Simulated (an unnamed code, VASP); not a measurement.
## Na in VASP and in the unnamed code

File INCAR:

```
PREC = Accurate ; ENCUT = 520
EDIFF = 1E-7 ; ISMEAR = 0
SIGMA = 0.15 ; LREAL = F
LASPH = T ; NELM = 100
ALGO = Fast ; ISIF = 2
LWAVE = F ; LCHARG = F
GGA = PS ; NBANDS = 10
```

Contents of KPOINTS:

```
Automatic mesh
0
Gamma
  18 18 18
```

File POSCAR:

```
Na
1.0
   -1.6302800879      2.1464305404      2.1464305404
    2.1464305404     -1.6302800879      2.1464305404
    2.1464305404      2.1464305404     -1.6302800879
Na
1
Direct
    0.0000000000      0.0000000000      0.0000000000
```

Input for the unnamed code:

```yaml
crystal:
  lattice:
    - [-1.6302800879, 2.1464305404, 2.1464305404]
    - [2.1464305404, -1.6302800879, 2.1464305404]
    - [2.1464305404, 2.1464305404, -1.6302800879]
  atoms:
    - { symbol: Na, position: [0.0, 0.0, 0.0] }
basis:
  ecutwfc: 420
kpoints:
  mp_grid: { grid: [18, 18, 18] }
hamiltonian:
  xc: pbesol
scf:
  occupations: { method: gaussian, width: 0.15 }
output:
  forces: true
  stress: true
  eigenvalues: true
```

Alike in both runs: task single point; functional PBEsol; k mesh 18 × 18 × 18; occupations gaussian, width 0.15 eV; no spin polarisation.

|  | VASP | unnamed code |
| --- | --- | --- |
| version | VASP 6.6.1 | unnamed code |
| potentials or method | VASP PAW PBE potentials, release 64 (Na_pv) | scalar-relativistic, plane waves, PAW |
| plane-wave cutoff (eV) | 520 | 420 |
| valence electrons in the cell | 7 | 9 |

```tsv
	VASP	unnamed code	unnamed code less VASP
gap on the k mesh at the Fermi level (eV)	none	none	-
pressure (GPa)	-0.1	-0.1	-0.01
traceless stress, the component that is largest in VASP (GPa)	-0.54	-0.54	+0.002
```

VASP's potentials were made for PBE, not for PBEsol. A gap of «none» marks a metal or a gap that the smearing closes. VASP's potentials hold 7 valence electrons a cell and the unnamed code's 9, so a difference there can come from the potentials and not from the codes.

Cost of the runs:

|  | VASP | unnamed code |
| --- | --- | --- |
| wall time | not given | 6.5 s |
| run on | 1 core | 1 thread |
| processor | Intel Xeon 6975P-C (Granite Rapids) | Arm Neoverse V2 |
| launch command | `mpirun -np 1 vasp_std > vasp.out` | `dft run input.yaml --threads 1 --pin off --max-ram 2560MiB --backend cpu --events-out ev --progress --plain --runs-dir out` |

Each run was timed once on a host shared with other jobs, which can slow it. A time includes anything else that the run computed. The unnamed code was a development build.
